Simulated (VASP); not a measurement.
Write the native input for VASP 6.6.1 that does the following.

| Item | Value |
| --- | --- |
| Task | single point |
| Functional | PBE |
| Dispersion | D3(BJ) |
| Potentials or basis | VASP PAW PBE potentials, release 64 (Mg, Se) |
| Cutoff | 520 eV |
| k mesh | 6 × 6 × 1 |
| Occupations | gaussian, width 0.02 eV |
| Spin | no spin polarisation |
| Dipole correction | yes |
| Further INCAR settings | ALGO = Normal; EDIFF = 1e-06; NBANDS = 11; NELMDL = -8 |

The structure of MgSe lies in POSCAR:

```
MgSe
1.0
    4.0830000000      0.0000000000      0.0000000000
   -2.0415000000      3.5359817237      0.0000000000
    0.0000000000      0.0000000000     28.0000000000
Mg Se
1 1
Direct
    0.3333333333      0.6666666667      0.5025535714
    0.6666666667      0.3333333333      0.4974464286
```

The input as run:

INCAR

```
SYSTEM = MgSe
PREC = Accurate
ENCUT = 520
EDIFF = 1E-6
ISMEAR = 0
SIGMA = 0.02
LREAL = .FALSE.
LASPH = .TRUE.
NELM = 120
ALGO = Normal
ISIF = 2
LWAVE = .FALSE.
LCHARG = .TRUE.
LDIPOL = .TRUE.
IDIPOL = 3
DIPOL = 0.5 0.5 0.500
GGA = PE
IVDW = 12
LELF = .TRUE.
LVHAR = .TRUE.
LVACPOTAV = .TRUE.
NBANDS = 11
GGA_COMPAT = .FALSE.
NELMDL = -8
```

KPOINTS

```
Automatic mesh
0
G
  6 6 1
  0 0 0
```

Potentials or basis: VASP PAW PBE potentials, release 64 (Mg, Se).

Launch:

```bash
$ cat potpaw_PBE.64/Mg/POTCAR potpaw_PBE.64/Se/POTCAR > POTCAR
$ mpirun -np 1 vasp_std > vasp.out
```

Results of the run:

| Property | Result |
| --- | --- |
| Largest force | 0.064 eV/Å |
| Band gap on the k mesh | 3.35 eV (least direct gap 3.68 eV) |
| Dispersion energy per atom | -0.136 eV |

Run time: 2.1 min on 1 thread of Intel Xeon 8259CL, with other jobs on the host, peak memory 0.42 GiB.
